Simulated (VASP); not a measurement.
# SnO (Pmn2_1) in VASP: single point with PBEsol

Aim: the single point of SnO with PBEsol.

Program: VASP 6.6.1. These are calculated values, not measurements. Logs are shortened: lines on timing, memory, paths and dates and some standing lists are left out, and cuts for length are marked.

## Step 1: The cell of the first run

Symmetry: Pmn2_1, No. 31, orthorhombic system. The conventional cell has a = 3.355 Å, b = 5.674 Å, c = 4.222 Å, α = 90.00°, β = 90.00°, γ = 90.00°. Within 2.8 Å of Sn (site symmetry m) lie 3 O at 2.15 to 2.16 Å. O (site symmetry m) has 3 Sn at 2.15 to 2.16 Å within 2.8 Å.

## Step 2: Single point, PBEsol

Input file INCAR:

```
PREC     = Accurate       # precision mode
ENCUT    = 1340           # plane-wave cutoff, eV
EDIFF    = 1E-6           # SCF threshold, eV
ISMEAR   = 0              # smearing method
SIGMA    = 0.05           # smearing width, eV
LREAL    = F              # projectors in reciprocal space
LASPH    = T              # aspherical terms in the spheres
NELM     = 120            # most SCF steps
ALGO     = Normal         # electronic algorithm
ISIF     = 2              # what is computed and relaxed
LWAVE    = F              # write WAVECAR
LCHARG   = F              # write CHGCAR
GGA      = PS             # functional
NBANDS   = 28             # bands
GGA_COMPAT= F
```

Input file KPOINTS:

```
Automatic mesh
0
Gamma
  8 6 6
```

Input file POSCAR:

```
SnO
1.0
    3.3550050000      0.0000000000      0.0000000000
    0.0000000000      5.6741040000      0.0000000000
    0.0000000000      0.0000000000      4.2219700000
Sn O
2 2
Direct
    0.0000000000      0.2319090000      0.5131440000
    0.5000000000      0.7680910000      0.0131440000
    0.0000000000      0.8912500000      0.7368570000
    0.5000000000      0.1087500000      0.2368570000
```

Potentials or basis: VASP PAW PBE potentials, release 64 (Sn_d, O_h).

Started as:

```
$ cat potpaw_PBE.64/Sn_d/POTCAR potpaw_PBE.64/O_h/POTCAR > POTCAR
$ mpirun -np 1 vasp_std > vasp.out
```

OUTCAR:

```text
PREC = Accurate
   ENCUT = 1340
   EDIFF = 1E-6
   ISMEAR = 0
   LREAL = F
   LASPH = T
   NELM = 120
   ISIF = 2
   GGA = PS

 ion  position               nearest neighbor table
   1  0.000  0.232  0.513-   3 2.15   4 2.16   4 2.16
   2  0.500  0.768  0.013-   4 2.15   3 2.16   3 2.16
   3  0.000  0.891  0.737-   1 2.15   2 2.16   2 2.16
   4  0.500  0.109  0.237-   2 2.15   1 2.16   1 2.16

  LATTYP: Found a simple orthorhombic cell.
 ALAT       =     3.3550050000
 B/A-ratio  =     1.2584094510
 C/A-ratio  =     1.6912356315

  Lattice vectors:

 A1 = (  -3.3550050000,   0.0000000000,   0.0000000000)
 A2 = (   0.0000000000,   0.0000000000,   4.2219700000)
 A3 = (   0.0000000000,   5.6741040000,   0.0000000000)

Analysis of symmetry for initial positions (statically):
=====================================================================
 Subroutine PRICEL returns:
 Original cell was already a primitive cell.

 Routine SETGRP: Setting up the symmetry group for a
 simple orthorhombic supercell.

 Subroutine GETGRP returns: Found  4 space group operations
 (whereof  2 operations were pure point group operations)
 out of a pool of  8 trial point group operations.

The static configuration has the point symmetry C_1h.
 The point group associated with its full space group is C_2v.

Analysis of symmetry for dynamics (positions and initial velocities):
=====================================================================
 Subroutine PRICEL returns:
 Original cell was already a primitive cell.

 Routine SETGRP: Setting up the symmetry group for a
 simple orthorhombic supercell.

 Subroutine GETGRP returns: Found  4 space group operations
 (whereof  2 operations were pure point group operations)
 out of a pool of  8 trial point group operations.

The dynamic configuration has the point symmetry C_1h.
 The point group associated with its full space group is C_2v.

 Subroutine INISYM returns: Found  4 space group operations
 (whereof  2 operations are pure point group operations),
 and found     1 'primitive' translations

----------------------------------------------------------------------------------------

                                     Primitive cell

  volume of cell :      80.3722

  direct lattice vectors                    reciprocal lattice vectors
     3.355005000  0.000000000  0.000000000     0.298062149  0.000000000  0.000000000
     0.000000000  5.674104000  0.000000000     0.000000000  0.176239279  0.000000000
     0.000000000  0.000000000  4.221970000     0.000000000  0.000000000  0.236856254

  length of vectors
     3.355005000  5.674104000  4.221970000     0.298062149  0.176239279  0.236856254

  position of ions in fractional coordinates (direct lattice)
     0.000000000  0.231909000  0.513144000
     0.500000000  0.768091000  0.013144000
     0.000000000  0.891250000  0.736857000
     0.500000000  0.108750000  0.236857000

  ion indices of the primitive-cell ions
   primitive index   ion index
                 1           1
                 2           2
                 3           3
                 4           4

----------------------------------------------------------------------------------------

 KPOINTS: Automatic mesh

Automatic generation of k-mesh.
 Grid dimensions read from file:
 generate k-points for:    8    6    6

 Generating k-lattice:

  Cartesian coordinates                     Fractional coordinates (reciprocal lattice)
     0.037257769  0.000000000  0.000000000     0.125000000  0.000000000  0.000000000
     0.000000000  0.029373213  0.000000000     0.000000000  0.166666667  0.000000000
     0.000000000  0.000000000  0.039476042     0.000000000  0.000000000  0.166666667

  Length of vectors
     0.037257769  0.029373213  0.039476042

  Shift w.r.t. Gamma in fractional coordinates (k-lattice)
     0.000000000  0.000000000  0.000000000

 Subroutine IBZKPT returns following result:
 ===========================================

 Found     80 irreducible k-points:

 Following reciprocal coordinates:
            Coordinates               Weight
  0.000000  0.000000  0.000000      1.000000
  0.125000  0.000000  0.000000      2.000000
  0.250000  0.000000  0.000000      2.000000
  0.375000  0.000000  0.000000      2.000000
  0.500000  0.000000  0.000000      1.000000
  0.000000  0.166667  0.000000      2.000000
[... 16 lines left out ...]
  0.250000  0.000000  0.166667      4.000000
  0.375000  0.000000  0.166667      4.000000
 [... further k-points ...]
   k-points           NKPTS =     80   k-points in BZ     NKDIM =     80   number of bands    NBANDS=     28
   number of dos      NEDOS =    301   number of ions     NIONS =      4
   total plane-waves  NPLWV = 140000
   dimension x,y,z NGX =    40 NGY =   70 NGZ =   50
   dimension x,y,z NGXF=    80 NGYF=  140 NGZF=  100
   ions per type =               2   2
   NGX,Y,Z   is equivalent  to a cutoff of  19.82, 20.51, 19.69 a.u.
   NGXF,Y,Z  is equivalent  to a cutoff of  39.64, 41.02, 39.38 a.u.
 SYSTEM =  unknown system
   PREC   = accura    normal or accurate (medium, high low for compatibility)
   ISTART =      0    job   : 0-new  1-cont  2-samecut
   ICHARG =      2    charge: 1-file 2-atom 10-const
   ISPIN  =      1    spin polarized calculation?
   LNONCOLLINEAR =      F non collinear calculations
   LSORBIT =      F    spin-orbit coupling
   LASPH  =      T    aspherical Exc in radial PAW
   ENCUT  = 1340.0 eV  98.49 Ry    9.92 a.u.  10.01 16.94 12.60*2*pi/ulx,y,z
   NELM   =    120;   NELMIN=  2; NELMDL= -5     # of ELM steps
   EDIFF  = 0.1E-05   stopping-criterion for ELM
   LREAL  =      F    real-space projection
   EDIFFG = 0.1E-04   stopping-criterion for IOM
   NSW    =      0    number of steps for IOM
   IBRION =     -1    ionic relax: 0-MD 1-quasi-New 2-CG
   NFREE  =      0    steps in history (QN), initial steepest desc. (CG)
   ISIF   =      2    stress and relaxation
   ISYM   =      2    0-nonsym 1-usesym 2-fastsym
   POTIM  = 0.5000    time-step for ionic-motion
   TEBEG  =    0.0;   TEEND  =   0.0 temperature during run
   PSTRESS=    0.0 pullay stress
   NELECT =      40.0000    total number of electrons
   NUPDOWN=      -1.0000    fix difference up-down
   EMIN   =  10.00;   EMAX   =-10.00  energy-range for DOS
   EFERMI =   0.00;   METHOD = LEGACY
   ISMEAR =     0;   SIGMA  =   0.05  broadening in eV -4-tet -1-fermi 0-gaus
   EFERMI_NEDOS =   21; number of points for ismear=-14 and -15
   IALGO  =     38    algorithm
   IMIX   =      4    mixing-type and parameters
     AMIX     =   0.40;   BMIX     =  1.00
     AMIX_MAG =   1.60;   BMIX_MAG =  1.00
  volume/ion in A,a.u.               =      20.09       135.59
  Fermi-wavevector in a.u.,A,eV,Ry     =   1.297357  2.451650 22.900458  1.683136
  Thomas-Fermi vector in A             =   2.428755
   LORBIT       =      0    0 simple, 1 ext, 2 COOP (PROOUT), +10 PAW based schemes
   GGA     = PS    functional components
   LHFCALC =     F    Hartree Fock is set to
   AEXX    =    0.0000 exact exchange contribution
   IVDW    =     0    specifies the selected vdW correction
   LEPSILON=     F    determine dielectric tensor
   LRPA    =     F    only Hartree local field effects (RPA)
 non-spin polarized calculation
 Gauss-broadening in eV      SIGMA  =   0.05
  energy-cutoff  :     1340.00
  volume of cell :       80.37
 maximum number of plane-waves:      8990
   NGX = 21   NGY = 33   NGZ = 25

 number of electron      40.0000002 magnetization

 Free energy of the ion-electron system (eV)
  ---------------------------------------------------
  ext. energy  EPLUGINS =         0.00000000
  ---------------------------------------------------
  free energy    TOTEN  =       -23.81277793 eV

  energy without entropy =      -23.81277793  energy(sigma->0) =      -23.81277793

 E-fermi :   5.1154     XC(G=0):  -9.7668

 val. band max:        4.8981480907   @ k =   0.0000   0.0000   0.0000
 cond. band min:       6.2300336449   @ k =   0.3750   0.5000   0.0000
 fundamental gap:      1.3318855542
 Fermi energy:         5.1153929996

 k-point     1 :       0.0000    0.0000    0.0000
  band No.  band energies     occupation
      1     -16.2235      2.00000
      2     -15.8968      2.00000
      3     -15.8130      2.00000
      4     -15.7866      2.00000
      5     -15.7592      2.00000
      6     -15.7279      2.00000
[... 20 lines left out ...]
     27      13.5486      0.00000
     28      14.1316      0.00000

 k-point     2 :       0.1250    0.0000    0.0000
  band No.  band energies     occupation
      1     -16.2165      2.00000
      2     -15.8866      2.00000
      3     -15.8234      2.00000
      4     -15.8032      2.00000
      5     -15.7675      2.00000
      6     -15.7279      2.00000
[... 20 lines left out ...]
     27      13.5775      0.00000
     28      14.2537      0.00000

 k-point     3 :       0.2500    0.0000    0.0000
  band No.  band energies     occupation
      1     -16.2086      2.00000
      2     -15.9801      2.00000
      3     -15.7975      2.00000
      4     -15.7845      2.00000
      5     -15.7713      2.00000
      6     -15.7330      2.00000
[... 20 lines left out ...]
     27      13.1621      0.00000
     28      14.4164      0.00000

 k-point     4 :       0.3750    0.0000    0.0000
  band No.  band energies     occupation
      1     -16.2052      2.00000
      2     -16.1017      2.00000
      3     -15.7801      2.00000
      4     -15.7643      2.00000
      5     -15.7486      2.00000
      6     -15.7357      2.00000
[... 578 lines left out ...]
     27      14.1515      0.00000
     28      15.1466      0.00000

 k-point    23 :       0.2500    0.0000    0.1667
  band No.  band energies     occupation
      1     -16.2001      2.00000
      2     -16.0052      2.00000
      3     -15.7974      2.00000
      4     -15.7872      2.00000
      5     -15.7677      2.00000
      6     -15.7395      2.00000
[... 20 lines left out ...]
     27      13.8322      0.00000
     28      15.2022      0.00000

 k-point    24 :       0.3750    0.0000    0.1667
  band No.  band energies     occupation
      1     -16.2050      2.00000
      2     -16.1166      2.00000
      3     -15.7855      2.00000
      4     -15.7745      2.00000
      5     -15.7434      2.00000
      6     -15.7328      2.00000
[... 20 lines left out ...]
     27      13.8569      0.00000
     28      14.8678      0.00000

 [... further k-points ...]
[... 5 lines left out ...]
  --------------------------------------------------------------------------------------
  -------------------------------------------------------------------------------------
  Total       -1.7825330     -1.3099800     -1.2903192      0.0000000      0.0000000      0.0000000
  in kB      -35.5338731    -26.1137747    -25.7218452      0.0000000      0.0000000      0.0000000
  external PRESSURE =     -29.1231643 kB  Pullay stress =       0.0000000 kB

 VOLUME and BASIS-vectors are now :
 -----------------------------------------------------------------------------
  energy-cutoff  :     1340.00
  volume of cell :       80.37
      direct lattice vectors                 reciprocal lattice vectors
     3.355005000  0.000000000  0.000000000     0.298062149  0.000000000  0.000000000
     0.000000000  5.674104000  0.000000000     0.000000000  0.176239279  0.000000000
     0.000000000  0.000000000  4.221970000     0.000000000  0.000000000  0.236856254

 POSITION                                       TOTAL-FORCE (eV/Angst)
 -----------------------------------------------------------------------------------
      0.00000      1.31588      2.16648         0.000000     -0.343875     -0.099049
      1.67750      4.35823      0.05549         0.000000      0.343875     -0.099049
      0.00000      5.05705      3.11099         0.000000      0.121298      0.099049
      1.67750      0.61706      1.00000         0.000000     -0.121298      0.099049
 -----------------------------------------------------------------------------------
    total drift:                               -0.000000     -0.000000      0.000128

  FREE ENERGIE OF THE ION-ELECTRON SYSTEM (eV)
  ---------------------------------------------------
  free  energy   TOTEN  =       -23.8127779269 eV

  energy  without entropy=      -23.8127779269  energy(sigma->0) =      -23.81277793
```

Wall time 7.2 min (1 thread of Intel Xeon Platinum 8488C (Sapphire Rapids), shared host); peak memory 0.8 GiB.

What came out:

```
Free energy            : -23.8128 eV
Pressure               : -2.9 GPa
Largest force          : 0.358 eV/Å
Band gap on the k mesh : 1.33 eV (least direct gap 1.97 eV)
```

Forces on the atoms (eV/Å):
```
Sn   0.000 -0.344 -0.099
Sn   0.000  0.344 -0.099
O    0.000  0.121  0.099
O    0.000 -0.121  0.099
```

Caveat: the PAW data sets were made with another functional, which shifts forces and pressure a little; spin-orbit coupling is left out, which moves the levels of the heavy elements. A k mesh can miss the band edges.
